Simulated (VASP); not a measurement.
Crystal: Lu.

```
Lu
1.0
     3.20283    0.00000    0.00000
     0.00000    3.20283    0.00000
     0.00000    0.00000    3.20283
Lu
1
Direct
  0.00000 0.00000 0.00000
```

This isn't the form of Lu at room conditions, which is hcp.

Base run:

```yaml
Program: VASP 6.6.1
Functional: LDA
Potentials_or_basis: VASP PAW PBE potentials, release 64 (Lu)
Cutoff: 520 eV
k_mesh: 13 × 13 × 13
Occupations: fermi-dirac, width 0.03 eV
Spin: no spin polarisation
```

Its results: band gap on the k mesh zero (an odd number of electrons rules out a gap without spin polarisation); pressure -4.2 GPa.

**Question.** The run is repeated on the same cell with these changes: functional from LDA to PBEsol. What comes out?

**Answer.** Band gap on the k mesh zero (an odd number of electrons rules out a gap without spin polarisation); pressure -2.0 GPa.

PBEsol binds less tightly than LDA, so the same cell stands under more pressure.

Caveats: the PAW data sets were made with another functional, which shifts forces and pressure a little; spin-orbit coupling is left out, which moves the levels of the heavy elements; the cell stands under tension (at least some runs).

Wall times: LDA single point, 18 s; PBEsol single point, 19 s. They ran on one MPI rank of Intel Xeon Platinum 8375C (Ice Lake). Launch command: `mpirun -np 1 vasp_std > vasp.out`. This isn't a like-for-like benchmark. The hosts were shared, so the times are rough.
